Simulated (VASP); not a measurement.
# HfN (Fm-3m) in VASP: further runs, part 2 of 2

VASP 6.6.1.

### Step 4. Vibrations by perturbation theory, PBEsol

This run uses another cell than the first one, of 10.97 Å³/atom.

Contents of INCAR:

```
SYSTEM = HfN
PREC = Accurate ; ENCUT = 520
EDIFF = 1E-8 ; ISMEAR = -1
SIGMA = 0.15 ; LREAL = .FALSE.
LASPH = .TRUE. ; NELM = 80
ALGO = Normal ; ISIF = 2
LWAVE = .FALSE. ; LCHARG = .FALSE.
GGA = PS ; NBANDS = 14
IBRION = 8 ; NSW = 1
```

Contents of KPOINTS:

```
Automatic mesh
0
G
  16 16 16
  0 0 0
```

Contents of POSCAR:

```
HfN
1.0
    0.0000000000      2.2221071607      2.2221071607
    2.2221071607      0.0000000000      2.2221071607
    2.2221071607      2.2221071607      0.0000000000
Hf N
1 1
Direct
    0.0000000000      0.0000000000      0.0000000000
    0.5000000000      0.5000000000      0.5000000000
```

Potentials or basis: VASP PAW PBE potentials, release 64 (Hf_pv, N).

The run is started by

```
> cat potpaw_PBE.64/Hf_pv/POTCAR potpaw_PBE.64/N/POTCAR > POTCAR
> mpirun -np 1 vasp_std > vasp.out
```

OUTCAR:

```text
SYSTEM = HfN
   PREC = Accurate
   ENCUT = 520
   EDIFF = 1E-8
   ISMEAR = -1
   LREAL = .FALSE.
   LASPH = .TRUE.
   NELM = 80
   ISIF = 2
   GGA = PS
   IBRION = 8
   NSW = 1

 ion  position               nearest neighbor table
   1  0.000  0.000  0.000-   2 2.22   2 2.22   2 2.22   2 2.22   2 2.22   2 2.22
   2  0.500  0.500  0.500-   1 2.22   1 2.22   1 2.22   1 2.22   1 2.22   1 2.22

  LATTYP: Found a face centered cubic cell.
 ALAT       =     4.4442143214

  Lattice vectors:

 A1 = (   0.0000000000,   2.2221071607,   2.2221071607)
 A2 = (   2.2221071607,   0.0000000000,   2.2221071607)
 A3 = (   2.2221071607,   2.2221071607,   0.0000000000)

Analysis of symmetry for initial positions (statically):
=====================================================================
 Subroutine PRICEL returns:
 Original cell was already a primitive cell.

 Routine SETGRP: Setting up the symmetry group for a
 face centered cubic supercell.

 Subroutine GETGRP returns: Found 48 space group operations
 (whereof 48 operations were pure point group operations)
 out of a pool of 48 trial point group operations.

The static configuration has the point symmetry O_h .

Analysis of symmetry for dynamics (positions and initial velocities):
=====================================================================
 Subroutine PRICEL returns:
 Original cell was already a primitive cell.

 Routine SETGRP: Setting up the symmetry group for a
 face centered cubic supercell.

 Subroutine GETGRP returns: Found 48 space group operations
 (whereof 48 operations were pure point group operations)
 out of a pool of 48 trial point group operations.

The dynamic configuration has the point symmetry O_h .
[... 589 lines left out ...]
    total drift:                                0.000000     -0.000000     -0.000000

  FREE ENERGIE OF THE ION-ELECTRON SYSTEM (eV)
  ---------------------------------------------------
  free  energy   TOTEN  =       -22.9942072367 eV

  energy  without entropy=      -22.9533454986  energy(sigma->0) =      -22.97377637

[... ionic steps 2 to 3 ...]

--------------------------------------- Ionic step        4  -------------------------------------------

------------------------ aborting loop because EDIFF is reached ----------------------------------------

[... ionic steps 5 to 6 ...]

--------------------------------------- Ionic step        7  -------------------------------------------

 Free energy of the ion-electron system (eV)
  ---------------------------------------------------
  ---------------------------------------------------
  free energy    TOTEN  =        -0.23291370 eV

  energy without entropy =       -0.23291370

------------------------ aborting loop because EDIFF is reached ----------------------------------------

 INTERNAL STRAIN TENSOR  FOR ION    2  DIRECTION 1   (eV/Angst):
 -----------------------------------------------------------------------------
     0.00574  0.00000 -0.00000
     0.00000 -0.00530 -0.00000
    -0.00000 -0.00000 -0.00530

 INTERNAL STRAIN TENSOR FOR ION    2 for displacements in x,y,z  (eV/Angst):
          X           Y           Z          XY          YZ          ZX
  --------------------------------------------------------------------------------
  x     0.00000     0.00000     0.00000     0.00000     0.00000     0.00000
  y     0.00000     0.00000     0.00000     0.00000     0.00000     0.00000
  z     0.00000     0.00000     0.00000     0.00000     0.00000     0.00000

 SECOND DERIVATIVES (NOT SYMMETRIZED)
 ------------------------------------
               1X          1Y          1Z          2X          2Y          2Z
  1X   -13.991212    0.000000    0.000000   13.991212    0.000000    0.000000
  1Y     0.000000  -13.991212    0.000000    0.000000   13.991212    0.000000
  1Z     0.000000    0.000000  -13.991212    0.000000    0.000000   13.991212
  2X    14.006175    0.000000    0.000000  -14.006175    0.000000    0.000000
  2Y     0.000000   14.006175    0.000000    0.000000  -14.006175    0.000000
  2Z     0.000000    0.000000   14.006175    0.000000    0.000000  -14.006175

 Eigenvectors and eigenvalues of the dynamical matrix
 ----------------------------------------------------

   1 f  =   16.237246 THz   102.021625 2PiTHz  541.616224 cm-1    67.151823 meV
             X         Y         Z           dx          dy          dz
      0.000000  0.000000  0.000000     0.068812    0.260631   -0.000000
      2.222107  2.222107  2.222107    -0.245825   -0.931078   -0.000000
[... 21 lines left out ...]
   6 f/i=    0.002253 THz     0.014154 2PiTHz    0.075141 cm-1     0.009316 meV
             X         Y         Z           dx          dy          dz
      0.000000  0.000000  0.000000     0.232004   -0.931478    0.076543
      2.222107  2.222107  2.222107     0.064944   -0.260743    0.021426

--------------------------------------------------------------------------------------------------------

 ELASTIC MODULI CONTR FROM IONIC RELAXATION (kBar)
 Direction    XX          YY          ZZ          XY          YZ          ZX
 --------------------------------------------------------------------------------
 XX           0.0000      0.0000      0.0000      0.0000      0.0000      0.0000
 YY           0.0000      0.0000      0.0000      0.0000      0.0000      0.0000
 ZZ           0.0000      0.0000      0.0000      0.0000      0.0000      0.0000
 XY           0.0000      0.0000      0.0000      0.0000      0.0000      0.0000
 YZ           0.0000      0.0000      0.0000      0.0000      0.0000      0.0000
 ZX           0.0000      0.0000      0.0000      0.0000      0.0000      0.0000
 --------------------------------------------------------------------------------
```

It took 2.3 min on 1 thread of Intel Xeon Platinum 8559C (Emerald Rapids), shared host; peak memory 0.37 GiB.

Results:

| Item | Value |
| --- | --- |
| Highest phonon frequency at Γ | 542 cm⁻¹ |

Phonon frequencies in cm⁻¹ (negative: imaginary):
```tsv
q point	frequencies
(0.000, 0.000, 0.000)	0 0 0 542 542 542
```

Caveat: the cell stands under pressure or tension, which shifts response properties; the PAW data sets were made with another functional, which shifts forces and pressure a little; spin-orbit coupling is left out, which moves the levels of the heavy elements.

### Step 5. Vibrations by perturbation theory, PBEsol (11.64 Å³/atom)

This run uses another cell than the first one, of 11.64 Å³/atom.

Contents of INCAR:

```
ALGO     = Normal         # electronic algorithm
EDIFF    = 1E-8           # SCF threshold, eV
ENCUT    = 520            # plane-wave cutoff, eV
GGA      = PS             # functional
IBRION   = 8              # ionic algorithm
ISIF     = 2              # what is computed and relaxed
ISMEAR   = -1             # smearing method
LASPH    = T              # aspherical terms in the spheres
LCHARG   = F              # write CHGCAR
LREAL    = F              # projectors in reciprocal space
LWAVE    = F              # write WAVECAR
NELM     = 80             # most SCF steps
NSW      = 1              # ionic steps
PREC     = Accurate       # precision mode
SIGMA    = 0.15           # smearing width, eV
```

Contents of KPOINTS:

```
k-points
0
Gamma
  16 16 16
```

Contents of POSCAR:

```
HfN
1.0
    0.0000000000      2.2660707588      2.2660707588
    2.2660707588      0.0000000000      2.2660707588
    2.2660707588      2.2660707588      0.0000000000
Hf N
1 1
Direct
    0.0000000000      0.0000000000      0.0000000000
    0.5000000000      0.5000000000      0.5000000000
```

Potentials or basis: VASP PAW PBE potentials, release 64 (Hf_pv, N).

The run is started by

```
> cat potpaw_PBE.64/Hf_pv/POTCAR potpaw_PBE.64/N/POTCAR > POTCAR
> mpirun -np 1 vasp_std > vasp.out
```

OUTCAR:

```text
EDIFF = 1E-8
   ENCUT = 520
   GGA = PS
   IBRION = 8
   ISIF = 2
   ISMEAR = -1
   LASPH = T
   LREAL = F
   NELM = 80
   NSW = 1
   PREC = Accurate

 ion  position               nearest neighbor table
   1  0.000  0.000  0.000-   2 2.27   2 2.27   2 2.27   2 2.27   2 2.27   2 2.27
   2  0.500  0.500  0.500-   1 2.27   1 2.27   1 2.27   1 2.27   1 2.27   1 2.27

  LATTYP: Found a face centered cubic cell.
 ALAT       =     4.5321415176

  Lattice vectors:

 A1 = (   0.0000000000,   2.2660707588,   2.2660707588)
[... 589 lines left out ...]
               1X          1Y          1Z          2X          2Y          2Z
  1X   -11.144038    0.000000    0.000000   11.144038    0.000000    0.000000
  1Y     0.000000  -11.144038    0.000000    0.000000   11.144038    0.000000
  1Z     0.000000    0.000000  -11.144038    0.000000    0.000000   11.144038
  2X    11.138847    0.000000    0.000000  -11.138847    0.000000    0.000000
  2Y     0.000000   11.138847    0.000000    0.000000  -11.138847    0.000000
  2Z     0.000000    0.000000   11.138847    0.000000    0.000000  -11.138847

 Eigenvectors and eigenvalues of the dynamical matrix
 ----------------------------------------------------

   1 f  =   14.480947 THz    90.986471 2PiTHz  483.032384 cm-1    59.888356 meV
             X         Y         Z           dx          dy          dz
      0.000000  0.000000  0.000000     0.000000    0.000000   -0.269754
      2.266071  2.266071  2.266071     0.000000    0.000000    0.962929
[... 21 lines left out ...]
   6 f/i=    0.000876 THz     0.005506 2PiTHz    0.029230 cm-1     0.003624 meV
             X         Y         Z           dx          dy          dz
      0.000000  0.000000  0.000000     0.140882   -0.850463    0.429065
      2.266071  2.266071  2.266071     0.039467   -0.238248    0.120198

--------------------------------------------------------------------------------------------------------

 ELASTIC MODULI CONTR FROM IONIC RELAXATION (kBar)
 Direction    XX          YY          ZZ          XY          YZ          ZX
 --------------------------------------------------------------------------------
 XX           0.0000      0.0000      0.0000      0.0000      0.0000      0.0000
 YY           0.0000      0.0000      0.0000      0.0000      0.0000      0.0000
 ZZ           0.0000      0.0000      0.0000      0.0000      0.0000      0.0000
 XY           0.0000      0.0000      0.0000      0.0000      0.0000      0.0000
 YZ           0.0000      0.0000      0.0000      0.0000      0.0000      0.0000
 ZX           0.0000      0.0000      0.0000      0.0000      0.0000      0.0000
 --------------------------------------------------------------------------------
```

stdout:

```text
POSCAR found type information on POSCAR HfN
 POSCAR found :  2 types and       2 ions
 scaLAPACK will be used
 -----------------------------------------------------------------------------
|                                                                             |
|                                                                             |
|     You enforced a specific xc type in the INCAR file but a different       |
|     I HOPE YOU KNOW WHAT YOU ARE DOING!                                     |
|                                                                             |
 -----------------------------------------------------------------------------

 LDA part: xc-table for (Slater+PW92), standard interpolation
 POSCAR, INCAR and KPOINTS ok, starting setup
 FFT: planning ... GRIDC
 FFT: planning ... GRID_SOFT
 FFT: planning ... GRID
 WAVECAR not read
 entering main loop
 Linear response reoptimize wavefunctions to high precision
 Linear response DOF=           2
 Linear response progress:
 first order change of Fermi-energy   0.13243E-03
 force on displaced ion       1 direction 1 : -11.144   0.000   0.000
 Linear response progress:
 first order change of Fermi-energy   0.62814E-04
 force on displaced ion       2 direction 1 : -11.139   0.000   0.000
 Linear response finished
```

Run time: 9.5 min. Hardware: 1 thread of Intel Xeon Platinum 8259CL at 2.50GHz (Skylake/Cascade Lake), shared host; peak memory 0.36 GiB.

Results:

```yaml
Highest_phonon_frequency_at_Γ: 483 cm⁻¹
```

Phonon frequencies in cm⁻¹ (negative: imaginary):
```csv
q point,frequencies
"(0.000, 0.000, 0.000)",0 0 0 483 483 483
```

Caveat: the cell stands under pressure or tension, which shifts response properties; the PAW data sets were made with another functional, which shifts forces and pressure a little; spin-orbit coupling is left out, which moves the levels of the heavy elements.

### Step 6. Elastic constants, PBEsol

This run uses another cell than the first one, of 10.32 Å³/atom.

Contents of INCAR:

```
PREC = Accurate ; ENCUT = 600
EDIFF = 1E-8 ; ISMEAR = -1
SIGMA = 0.15 ; LREAL = False
LASPH = True ; NELM = 100
ALGO = Normal ; ISIF = 3
LWAVE = False ; LCHARG = True
GGA = PS ; NBANDS = 14
IBRION = 6 ; NFREE = 2
POTIM = 0.015 ; NSW = 1
```

Contents of KPOINTS:

```
Automatic mesh
0
Gamma
  16 16 16
```

Contents of POSCAR:

```
HfN
1.0
    0.0000000000      2.1774440458      2.1774440458
    2.1774440458      0.0000000000      2.1774440458
    2.1774440458      2.1774440458      0.0000000000
Hf N
1 1
Direct
    0.0000000000      0.0000000000      0.0000000000
    0.5000000000      0.5000000000      0.5000000000
```

Potentials or basis: VASP PAW PBE potentials, release 64 (Hf_pv, N).

The run is started by

```
> cat potpaw_PBE.64/Hf_pv/POTCAR potpaw_PBE.64/N/POTCAR > POTCAR
> mpirun -np 1 vasp_std > vasp.out
```

OUTCAR:

```text
PREC = Accurate
   ENCUT = 600
   EDIFF = 1E-8
   ISMEAR = -1
   LREAL = False
   LASPH = True
   NELM = 100
   ISIF = 3
   GGA = PS
   IBRION = 6
   NFREE = 2
   POTIM = 0.015
   NSW = 1

 ion  position               nearest neighbor table
   1  0.000  0.000  0.000-   2 2.18   2 2.18   2 2.18   2 2.18   2 2.18   2 2.18
   2  0.500  0.500  0.500-   1 2.18   1 2.18   1 2.18   1 2.18   1 2.18   1 2.18

  LATTYP: Found a face centered cubic cell.
 ALAT       =     4.3548880916

  Lattice vectors:

 A1 = (   0.0000000000,   2.1774440458,   2.1774440458)
 A2 = (   2.1774440458,   0.0000000000,   2.1774440458)
 A3 = (   2.1774440458,   2.1774440458,   0.0000000000)

Analysis of symmetry for initial positions (statically):
=====================================================================
 Subroutine PRICEL returns:
 Original cell was already a primitive cell.

 Routine SETGRP: Setting up the symmetry group for a
 face centered cubic supercell.

 Subroutine GETGRP returns: Found 48 space group operations
 (whereof 48 operations were pure point group operations)
 out of a pool of 48 trial point group operations.

The static configuration has the point symmetry O_h .

Analysis of symmetry for dynamics (positions and initial velocities):
=====================================================================
 Subroutine PRICEL returns:
[... 774 lines left out ...]
  in kB      328.7747956    327.3716835    327.3716835      0.0000000      0.0000000      0.0000000
  external PRESSURE =     327.8393876 kB  Pullay stress =       0.0000000 kB
[... 17 lines left out ...]
  FREE ENERGIE OF THE ION-ELECTRON SYSTEM (eV)
  ---------------------------------------------------
  free  energy   TOTEN  =       -22.8253849750 eV

  energy  without entropy=      -22.7872600404  energy(sigma->0) =      -22.80632251

 INTERNAL STRAIN TENSORS FROM STRAINED CELLS
 ============================================

 INTERNAL STRAIN TENSOR FOR ION    1 for displacements in x,y,z  (eV/Angst):
          X           Y           Z          XY          YZ          ZX
  --------------------------------------------------------------------------------
  x     0.00000    -0.00000    -0.00000     0.00000    -0.00000     0.00000
  y    -0.00000     0.00000    -0.00000     0.00000    -0.00000    -0.00000
  z     0.00000     0.00000     0.00000    -0.00000    -0.00000     0.00000

 INTERNAL STRAIN TENSORS FROM DISPLACED ATOMS
 ============================================

 INTERNAL STRAIN TENSOR FOR ION    1 for displacements in x,y,z  (eV/Angst):
          X           Y           Z          XY          YZ          ZX
  --------------------------------------------------------------------------------
  x     0.00000     0.00000     0.00000     0.00000     0.00000     0.00000
  y     0.00000     0.00000     0.00000     0.00000     0.00000     0.00000
  z     0.00000     0.00000     0.00000     0.00000     0.00000     0.00000

 INTERNAL STRAIN TENSOR FOR ION    2 for displacements in x,y,z  (eV/Angst):
          X           Y           Z          XY          YZ          ZX
  --------------------------------------------------------------------------------
  x     0.00000     0.00000     0.00000     0.00000     0.00000     0.00000
  y     0.00000     0.00000     0.00000     0.00000     0.00000     0.00000
  z     0.00000     0.00000     0.00000     0.00000     0.00000     0.00000

 Eigenvectors and eigenvalues of the dynamical matrix
 ----------------------------------------------------

   1 f  =   18.093276 THz   113.683405 2PiTHz  603.526719 cm-1    74.827743 meV
             X         Y         Z           dx          dy          dz
      0.000000  0.000000  0.000000     0.000000    0.269719    0.000000
      2.177444  2.177444  2.177444     0.000000   -0.962939    0.000000
[... 21 lines left out ...]
   6 f/i=    0.000436 THz     0.002742 2PiTHz    0.014558 cm-1     0.001805 meV
             X         Y         Z           dx          dy          dz
      0.000000  0.000000  0.000000     0.000000    0.000000    0.962939
      2.177444  2.177444  2.177444     0.000000    0.000000    0.269719

--------------------------------------------------------------------------------------------------------

 ELASTIC MODULI CONTR FROM IONIC RELAXATION (kBar)
 Direction    XX          YY          ZZ          XY          YZ          ZX
 --------------------------------------------------------------------------------
 XX           0.0000      0.0000      0.0000      0.0000      0.0000      0.0000
 YY           0.0000      0.0000      0.0000      0.0000      0.0000      0.0000
 ZZ           0.0000      0.0000      0.0000      0.0000      0.0000      0.0000
 XY           0.0000      0.0000      0.0000      0.0000      0.0000      0.0000
 YZ           0.0000      0.0000      0.0000      0.0000      0.0000      0.0000
 ZX           0.0000      0.0000      0.0000      0.0000      0.0000      0.0000
 --------------------------------------------------------------------------------

 TOTAL ELASTIC MODULI (kBar)
 Direction    XX          YY          ZZ          XY          YZ          ZX
 --------------------------------------------------------------------------------
 XX        9379.4914   1224.0044   1224.0044      0.0000      0.0000      0.0000
 YY        1224.0044   9379.4914   1224.0044     -0.0000      0.0000      0.0000
 ZZ        1224.0044   1224.0044   9379.4914      0.0000      0.0000     -0.0000
 XY           0.0000     -0.0000      0.0000   1413.1003     -0.0000      0.0000
 YZ           0.0000      0.0000      0.0000     -0.0000   1413.1003      0.0000
 ZX           0.0000      0.0000     -0.0000      0.0000      0.0000   1413.1003
 --------------------------------------------------------------------------------
```

Wall time 55 min (1 thread of Intel Xeon Platinum 8259CL at 2.50GHz (Skylake/Cascade Lake), shared host); peak memory 0.73 GiB.

What came out:

| Property | Result |
| --- | --- |
| Elastic constants C11, C12, C44 | 971, 155, 141 GPa |
| Voigt bulk modulus | 427 GPa |
| Highest phonon frequency at Γ | 604 cm⁻¹ |

Phonon frequencies in cm⁻¹ (negative: imaginary):
```tsv
q point	frequencies
(0.000, 0.000, 0.000)	0 0 0 604 604 604
```

Elastic tensor in Voigt notation (GPa, in the Cartesian axes of the cell as first typed):
```
971 155 155   0   0   0
155 971 155   0   0   0
155 155 971   0   0   0
  0   0   0 141   0   0
  0   0   0   0 141   0
  0   0   0   0   0 141
```

Clamped-ion elastic tensor (GPa):
```
971 155 155   0   0   0
155 971 155   0   0   0
155 155 971   0   0   0
  0   0   0 141   0   0
  0   0   0   0 141   0
  0   0   0   0   0 141
```

Note on the elastic constants: the cell is under a pressure of 32.7 GPa, the mean of the first three numbers on OUTCAR's first "in kB" line. That line isn't among those quoted here. By the convention of its IBRION = 6 tables, VASP leaves the pressure out of the nine constants of the upper-left block (C11, C12, …, C33). The slopes of stress against strain, which give the moduli and decide stability, include it. So 32.7 GPa was added to those nine, and the others, such as C44, are unchanged. That makes C11 971 GPa in place of 938, and the Voigt bulk modulus 427 GPa in place of 394. The table in the OUTCAR excerpt is as VASP printed it.

Caveat: the cell is under stress, which shifts elastic constants; the PAW data sets were made with another functional, which shifts forces and pressure a little; spin-orbit coupling is left out, which moves the levels of the heavy elements.
